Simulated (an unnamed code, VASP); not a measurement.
## One calculation of Au, two programs

```xyz
1
Lattice="0.0000 2.0230 2.0230 2.0230 0.0000 2.0230 2.0230 2.0230 0.0000" Properties=species:S:1:pos:R:3 pbc="T T T"
Au    0.0000    0.0000    0.0000
```

Alike in both runs: task single point; functional LDA; k mesh 13 × 13 × 13; occupations methfessel-paxton of order 1, width 0.6 eV; no spin polarisation.

```csv
,VASP,unnamed code
version,VASP 6.6.1,unnamed code
potentials or method,"VASP PAW LDA potentials, release 64 (Au), cutoff 520 eV","plane waves (420 eV) with PAW, scalar-relativistic"
valence electrons in the cell,11,19
```

VASP gave:

```
pressure (GPa) : 0.6
```

**Question.** What did the unnamed code give for the same quantities?

**Answer.** Pressure (GPa): 0.1.

LDA's correlation is that of Perdew and Zunger in VASP and of Perdew and Wang (1992) in the unnamed code. VASP's potentials hold 11 valence electrons a cell and the unnamed code's 19, so a difference there can come from the potentials and not from the codes.

Spin-orbit coupling is off throughout.

Cost of the runs:

|  | VASP | unnamed code |
| --- | --- | --- |
| wall time | not given | 0.72 s |
| run on | 1 core | 2 threads |
| processor | Intel Xeon 8259CL | Arm Neoverse V1 |
| launch command | `mpirun -np 1 vasp_std > vasp.out` | `dft run input.yaml --threads 2 --pin off --max-ram 5120MiB --backend cpu --events-out ev --progress --plain --runs-dir out` |

Each run was timed once on a shared host, so it is rough. A run may also have computed things that aren't shown. The unnamed code was a development build. These times show the scale of the cost.
